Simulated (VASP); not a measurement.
# AlB2As3 (I4/mmm) in VASP: further runs

AlB2As3 is run at these levels: PBE; tasks: relaxation of cell and atoms, single point.

Everything below comes from runs of VASP 6.6.1. Logs are shortened: lines on timing, memory, paths and dates and some standing lists are left out, and cuts for length are marked.

## Step 1: The cell of the first run

It takes space group I4/mmm (No. 139, tetragonal). Conventional cell: a = 4.506 Å, b = 4.506 Å, c = 8.898 Å, α = 90.00°, β = 90.00°, γ = 90.00°. Within 3.0 Å of Al (site symmetry 4/mmm) lie 4 B at 2.25 Å. Within 2.9 Å of B (site symmetry mmm) lie 4 As at 2.22 to 2.25 Å and 2 Al at 2.25 Å. Within 2.9 Å of As (site symmetry -4m2) lie 2 B at 2.22 Å. As (site symmetry 4/mmm) has 4 B at 2.25 Å within 3.0 Å.

The cell was generated, and may not be a known phase.

## Step 2: Relaxation of cell and atoms, PBE

Contents of INCAR:

```
  PREC = Accurate
  ENCUT = 600
  EDIFF = 1E-6
  ISMEAR = 0
  SIGMA = 0.1
  LREAL = F
  LASPH = T
  NELM = 80
  ALGO = Normal
  ISIF = 3
  LWAVE = F
  LCHARG = F
  GGA = PE
  IBRION = 2
  NSW = 90
  EDIFFG = -0.04
```

Contents of KPOINTS:

```
Automatic mesh
0
Gamma
  6 6 6
```

Contents of POSCAR:

```
AlB2As3
1.0
   -2.2531583207      2.2531583207      4.4488958498
    2.2531583207     -2.2531583207      4.4488958498
    2.2531583207      2.2531583207     -4.4488958498
Al B As
1 2 3
Direct
    0.0000000000      0.0000000000      0.0000000000
    0.5000000000      0.0000000000      0.5000000000
    0.0000000000      0.5000000000      0.5000000000
    0.7500000000      0.2500000000      0.5000000000
    0.2500000000      0.7500000000      0.5000000000
    0.5000000000      0.5000000000      0.0000000000
```

Potentials or basis: VASP PAW PBE potentials, release 64 (Al, B, As).

Started as:

```
$ cat potpaw_PBE.64/Al/POTCAR potpaw_PBE.64/B/POTCAR potpaw_PBE.64/As/POTCAR > POTCAR
$ mpirun -np 1 vasp_std > vasp.out
```

OUTCAR:

```text
PREC = Accurate
   ENCUT = 600
   EDIFF = 1E-6
   ISMEAR = 0
   LREAL = F
   LASPH = T
   NELM = 80
   ISIF = 3
   GGA = PE
   IBRION = 2
   NSW = 90
   EDIFFG = -0.04

 ion  position               nearest neighbor table
   1  0.000  0.000  0.000-   2 2.25   3 2.25   3 2.25   2 2.25
   2  0.500  0.000  0.500-   4 2.22   5 2.22   1 2.25   6 2.25   6 2.25   1 2.25
   3  0.000  0.500  0.500-   4 2.22   5 2.22   1 2.25   6 2.25   1 2.25   6 2.25
   4  0.750  0.250  0.500-   2 2.22   3 2.22
   5  0.250  0.750  0.500-   2 2.22   3 2.22
   6  0.500  0.500  0.000-   2 2.25   3 2.25   2 2.25   3 2.25

  LATTYP: Found a body centered tetragonal cell.
 ALAT       =     4.5063166414
 C/A-ratio  =     1.9745154208

  Lattice vectors:

 A1 = (  -2.2531583207,   2.2531583207,   4.4488958498)
 A2 = (   2.2531583207,  -2.2531583207,   4.4488958498)
 A3 = (   2.2531583207,   2.2531583207,  -4.4488958498)

Analysis of symmetry for initial positions (statically):
=====================================================================
 Subroutine PRICEL returns:
 Original cell was already a primitive cell.

 Routine SETGRP: Setting up the symmetry group for a
 body centered tetragonal supercell.

 Subroutine GETGRP returns: Found 16 space group operations
 (whereof 16 operations were pure point group operations)
 out of a pool of 16 trial point group operations.

The static configuration has the point symmetry D_4h.

Analysis of symmetry for dynamics (positions and initial velocities):
=====================================================================
 Subroutine PRICEL returns:
 Original cell was already a primitive cell.

 Routine SETGRP: Setting up the symmetry group for a
 body centered tetragonal supercell.

 Subroutine GETGRP returns: Found 16 space group operations
 (whereof 16 operations were pure point group operations)
 out of a pool of 16 trial point group operations.

The dynamic configuration has the point symmetry D_4h.

 Subroutine INISYM returns: Found 16 space group operations
 (whereof 16 operations are pure point group operations),
 and found     1 'primitive' translations

----------------------------------------------------------------------------------------

                                     Primitive cell

  volume of cell :      90.3432
[... 105 lines left out ...]
   POTIM  = 0.5000    time-step for ionic-motion
   TEBEG  =    0.0;   TEEND  =   0.0 temperature during run
   PSTRESS=    0.0 pullay stress
   NELECT =      24.0000    total number of electrons
   NUPDOWN=      -1.0000    fix difference up-down
   EMIN   =  10.00;   EMAX   =-10.00  energy-range for DOS
   EFERMI =   0.00;   METHOD = LEGACY
   ISMEAR =     0;   SIGMA  =   0.10  broadening in eV -4-tet -1-fermi 0-gaus
   EFERMI_NEDOS =   21; number of points for ismear=-14 and -15
   IALGO  =     38    algorithm
   IMIX   =      4    mixing-type and parameters
     AMIX     =   0.40;   BMIX     =  1.00
     AMIX_MAG =   1.60;   BMIX_MAG =  1.00
  volume/ion in A,a.u.               =      15.06       101.61
  Fermi-wavevector in a.u.,A,eV,Ry     =   1.052398  1.988744 15.069019  1.107542
  Thomas-Fermi vector in A             =   2.187479
   LORBIT       =      0    0 simple, 1 ext, 2 COOP (PROOUT), +10 PAW based schemes
   GGA     = PE    functional components
   LHFCALC =     F    Hartree Fock is set to
   AEXX    =    0.0000 exact exchange contribution
   IVDW    =     0    specifies the selected vdW correction
   LEPSILON=     F    determine dielectric tensor
   LRPA    =     F    only Hartree local field effects (RPA)
 conjugate gradient relaxation of ions
 non-spin polarized calculation
 Gauss-broadening in eV      SIGMA  =   0.10
  energy-cutoff  :      600.00
  volume of cell :       90.34
 maximum number of plane-waves:      3040
 NGX is ok and might be reduce to    48

--------------------------------------- Ionic step        1  -------------------------------------------

 number of electron      23.9999999 magnetization

 Free energy of the ion-electron system (eV)
  ---------------------------------------------------
  ext. energy  EPLUGINS =         0.00000000
  ---------------------------------------------------
  free energy    TOTEN  =       -26.97238745 eV

  energy without entropy =      -26.95622492  energy(sigma->0) =      -26.96430619

------------------------ aborting loop because EDIFF is reached ----------------------------------------

  FORCE on cell =-STRESS in cart. coord.  units (eV):
  Direction    XX          YY          ZZ          XY          YZ          ZX
  --------------------------------------------------------------------------------------
  -------------------------------------------------------------------------------------
  Total        0.6937945      0.6937945     -0.5059610      0.0000000     -0.0000000      0.0000000
  in kB       12.3039853     12.3039853     -8.9728824      0.0000000     -0.0000000      0.0000000
  external PRESSURE =       5.2116960 kB  Pullay stress =       0.0000000 kB
[... 107 lines left out ...]
--------------------------------------- Ionic step        4  -------------------------------------------

 number of electron      23.9999999 magnetization

 Free energy of the ion-electron system (eV)
  ---------------------------------------------------
  ext. energy  EPLUGINS =         0.00000000
  ---------------------------------------------------
  free energy    TOTEN  =       -26.98344632 eV

  energy without entropy =      -26.96647196  energy(sigma->0) =      -26.97495914

 E-fermi :   6.3491     XC(G=0): -10.6560

 val. band max:        6.3455401051   @ k =   0.3333   0.3333   0.1667
 cond. band min:       6.3558040838   @ k =   0.3333   0.3333   0.0000
 fundamental gap:      0.0102639787
 Fermi energy:         6.3490804797

 k-point     1 :       0.0000    0.0000    0.0000
  band No.  band energies     occupation
      1      -8.3625      2.00000
      2      -3.6409      2.00000
      3      -3.0715      2.00000
      4      -0.7824      2.00000
      5      -0.2289      2.00000
      6       0.7518      2.00000
[... 433 lines left out ...]
      3      -4.2793      2.00000
      4      -1.1034      2.00000
      5       0.2468      2.00000
      6       0.3479      2.00000
[... 8 lines left out ...]
     15       8.2310      0.00000
     16       8.2992      0.00000

 [... further k-points ...]

------------------------ aborting loop because EDIFF is reached ----------------------------------------

  FORCE on cell =-STRESS in cart. coord.  units (eV):
  Direction    XX          YY          ZZ          XY          YZ          ZX
  --------------------------------------------------------------------------------------
  -------------------------------------------------------------------------------------
  Total       -0.2091539     -0.2091539     -0.0559866      0.0000000     -0.0000000      0.0000000
  in kB       -3.6869844     -3.6869844     -0.9869369      0.0000000     -0.0000000      0.0000000
  external PRESSURE =      -2.7869686 kB  Pullay stress =       0.0000000 kB
[... 21 lines left out ...]
  FREE ENERGIE OF THE ION-ELECTRON SYSTEM (eV)
  ---------------------------------------------------
  free  energy   TOTEN  =       -26.9834463231 eV

  energy  without entropy=      -26.9664719600  energy(sigma->0) =      -26.97495914

 reached required accuracy - stopping structural energy minimisation
```

OSZICAR:

```text
N       E                     dE             d eps       ncg     rms          rms(c)
DAV:   1     0.890165147076E+02    0.89017E+02   -0.11075E+04   960   0.142E+03
DAV:   2    -0.238270558855E+02   -0.11284E+03   -0.11110E+03  1336   0.206E+02
DAV:   3    -0.291899427226E+02   -0.53629E+01   -0.52984E+01  1288   0.467E+01
[... 29 lines left out ...]
DAV:   2    -0.269846991120E+02    0.20746E-02   -0.15987E-02  1200   0.819E-01    0.195E-01
DAV:   3    -0.269835454348E+02    0.11537E-02   -0.22390E-03  1248   0.261E-01    0.686E-02
DAV:   4    -0.269834475142E+02    0.97921E-04   -0.34752E-04  1208   0.108E-01    0.190E-02
DAV:   5    -0.269834464780E+02    0.10362E-05   -0.25946E-05  1160   0.301E-02    0.102E-02
DAV:   6    -0.269834463231E+02    0.15487E-06   -0.18644E-06   736   0.820E-03
   4 F= -.26983446E+02 E0= -.26974959E+02  d E =-.317217E-02
```

CONTCAR:

```text
AlB2As3
   1.00000000000000
    -2.2790579777234492    2.2790579777234492    4.3745618346256023
     2.2790579777234492   -2.2790579777234492    4.3745618346256023
     2.2790579777234492    2.2790579777234492   -4.3745618346256023
  Al              B               As
     1     2     3
Direct
     1.0000000000000000    1.0000000000000000    1.0000000000000000
     0.5000000000000000    1.0000000000000000    0.5000000000000000
     1.0000000000000000    0.5000000000000000    0.5000000000000000
     0.7500000000000000    0.2500000000000000    0.5000000000000000
     0.2500000000000000    0.7500000000000000    0.5000000000000000
     0.5000000000000000    0.5000000000000000    1.0000000000000000

  0.00000000E+00  0.00000000E+00  0.00000000E+00
  0.00000000E+00  0.00000000E+00  0.00000000E+00
  0.00000000E+00  0.00000000E+00  0.00000000E+00
  0.00000000E+00  0.00000000E+00  0.00000000E+00
  0.00000000E+00  0.00000000E+00  0.00000000E+00
  0.00000000E+00  0.00000000E+00  0.00000000E+00
```

Wall time 2.3 min (1 thread of AMD EPYC 9R45 (Zen 5), shared host); peak memory 0.32 GiB.

Results:

| Quantity | Value |
| --- | --- |
| Free energy | -26.9834 eV |
| Relaxed volume | 15.15 Å³/atom |
| Relaxed cell | a = 5.434 Å, b = 5.434 Å, c = 5.434 Å, α = 130.40°, β = 130.40°, γ = 72.76° |
| Space group after relaxing (to 0.1 Å) | I4/mmm (No. 139) |
| Energy gained by relaxing | 1.8 meV/atom |
| Ionic steps | 4 |
| Pressure after relaxing | -0.3 GPa |
| Band gap on the k mesh | zero (bands 12 and 13 overlap by 1.95 eV) |

Stress tensor (GPa, compression positive):
```
-0.37  0.00  0.00
 0.00 -0.37  0.00
 0.00  0.00 -0.10
```

The path:
| step | energy change (eV) | largest force (eV/Å) | pressure (GPa) | volume (Å³) |
| --- | --- | --- | --- | --- |
| 1 | 0.0000 | 0.0000 | 0.52 | 90.34 |
| 2 | -0.0067 | 0.0000 | -0.27 | 90.98 |
| 3 | -0.0079 | 0.0000 | -0.85 | 91.49 |
| 4 | -0.0111 | 0.0000 | -0.28 | 90.89 |

Final structure:
```
Al B As
1.0
    -2.27906    2.27906    4.37456
     2.27906   -2.27906    4.37456
     2.27906    2.27906   -4.37456
Al B As
1 2 3
Direct
  0.00000 0.00000 0.00000
  0.50000 0.00000 0.50000
  0.00000 0.50000 0.50000
  0.75000 0.25000 0.50000
  0.25000 0.75000 0.50000
  0.50000 0.50000 0.00000
```

Levels at points of the mesh, in eV from the Fermi level:
```tsv
k point	band 8	band 9	band 10	band 11	band 12	band 13	band 14	band 15	band 16
(0.00, 0.00, 0.00)	-4.55	-3.28	-3.28	-1.69	-1.69	-0.76	1.47	3.71	3.71
(0.50, 0.00, 0.00)	-3.67	-1.75	-1.67	-1.50	-0.55	-0.54	-0.03	1.83	1.87
(0.50, 0.50, 0.00)	-4.92	-1.92	-0.56	0.05	1.18	1.79	2.54	3.15	3.20
(0.50, 0.50, 0.50)	-2.38	-1.34	-1.34	-0.12	0.04	0.04	0.77	1.36	1.36
```

(Continued in part 2 of 2.)
